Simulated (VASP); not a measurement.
Input of a VASP 6.6.1 run:

Contents of INCAR:

```
SYSTEM = MgO
  PREC = Accurate
  ENCUT = 520
  EDIFF = 1E-6
  ISMEAR = 0
  SIGMA = 0.02
  LREAL = .False.
  LASPH = .True.
  NELM = 120
  ALGO = Normal
  ISIF = 2
  LWAVE = .False.
  LCHARG = .False.
  LDIPOL = .True.
  IDIPOL = 3
  DIPOL = 0.5 0.5 0.500
  GGA = PE
  NBANDS = 11
  GGA_COMPAT = .False.
  NELMDL = -8
```

KPOINTS

```
Automatic mesh
0
Gamma
  9 9 1
  0 0 0
```

Contents of POSCAR:

```
MgO
1.0
    3.3702240000      0.0000000000      0.0000000000
   -1.6851120000      2.9187000000      0.0000000000
    0.0000000000      0.0000000000     18.0000000000
Mg O
1 1
Direct
    0.3333333300      0.6666666700      0.5000000000
    0.6666666700      0.3333333300      0.5000000000
```

Potentials or basis: VASP PAW PBE potentials, release 64 (Mg, O).

Run with:

```sh
$ cat potpaw_PBE.64/Mg/POTCAR potpaw_PBE.64/O/POTCAR > POTCAR
$ mpirun -np 1 vasp_std > vasp.out
```

Q: Estimate the band gap on the k mesh.

A: 3.20 eV, indirect (least direct gap 3.58 eV).

The PBE single point behind this (2 atoms in its input) needed 40 s on one MPI rank of Intel Xeon Platinum 8488C (Sapphire Rapids). The host was shared with other jobs.
